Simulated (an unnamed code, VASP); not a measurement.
**AlP in VASP and in the unnamed code**

INCAR

```
PREC = Accurate ; ENCUT = 500
EDIFF = 1E-6 ; ISMEAR = 0
SIGMA = 0.05 ; LREAL = F
LASPH = T ; NELM = 120
ALGO = Normal ; ISIF = 2
LWAVE = F ; LCHARG = F
NBANDS = 11 ; GGA_COMPAT = F
```

KPOINTS

```
regular mesh
0
Gamma
  10 10 10
```

POSCAR

```
AlP
1.0
    0.0000000000      2.7702201079      2.7702201079
    2.7702201079      0.0000000000      2.7702201079
    2.7702201079      2.7702201079      0.0000000000
Al P
1 1
Direct
    0.0000000000      0.0000000000      0.0000000000
    0.7500000000      0.7500000000      0.7500000000
```

Input for the unnamed code:

```yaml
crystal:
  lattice:
    - [0.0, 2.7702201079, 2.7702201079]
    - [2.7702201079, 0.0, 2.7702201079]
    - [2.7702201079, 2.7702201079, 0.0]
  atoms:
    - { symbol: Al, position: [0.0, 0.0, 0.0] }
    - { symbol: P, position: [0.75, 0.75, 0.75] }
basis:
  ecutwfc: 420
kpoints:
  mp_grid: { grid: [10, 10, 10] }
hamiltonian:
  xc: lda
  pseudopotentials: { kind: paw, paw: { folder: soft_1 } }
scf:
  occupations: { method: gaussian, width: 0.05 }
output:
  forces: true
  stress: true
  eigenvalues: true
```

Alike in both runs: task single point; functional LDA; k mesh 10 × 10 × 10; occupations gaussian, width 0.05 eV; no spin polarisation.

```csv
,VASP,unnamed code
version,VASP 6.6.1,unnamed code
potentials or method,"VASP PAW LDA potentials, release 64 (Al, P), cutoff 500 eV","scalar-relativistic, plane waves, PAW"
valence electrons in the cell,8,8
```

VASP gave:

| Quantity | Value |
| --- | --- |
| gap on the k mesh at the Fermi level (eV) | 1.52 |
| least direct gap on the mesh (eV) | 2.75 |
| pressure (GPa) | -4.6 |

Which values does the unnamed code return?

gap on the k mesh at the Fermi level (eV): 1.53; least direct gap on the mesh (eV): 2.73; pressure (GPa): -4.6.

LDA's correlation is that of Perdew and Zunger in VASP and of Perdew and Wang (1992) in the unnamed code.

Run times:

|  | VASP | unnamed code |
| --- | --- | --- |
| wall time | not given | 1.6 s |
| run on | 1 core | 1 thread |
| processor | Intel Xeon 6975P-C (Granite Rapids) | Arm Neoverse V2 |
| launch command | `mpirun -np 1 vasp_std > vasp.out` | `dft run input.yaml --threads 1 --pin off --max-ram 2048MiB --backend cpu --events-out ev --progress --plain --runs-dir out` |

Each time is that of a single run on a host shared with other jobs, which can slow it. A time includes anything else that the run computed. The unnamed code was a development build.
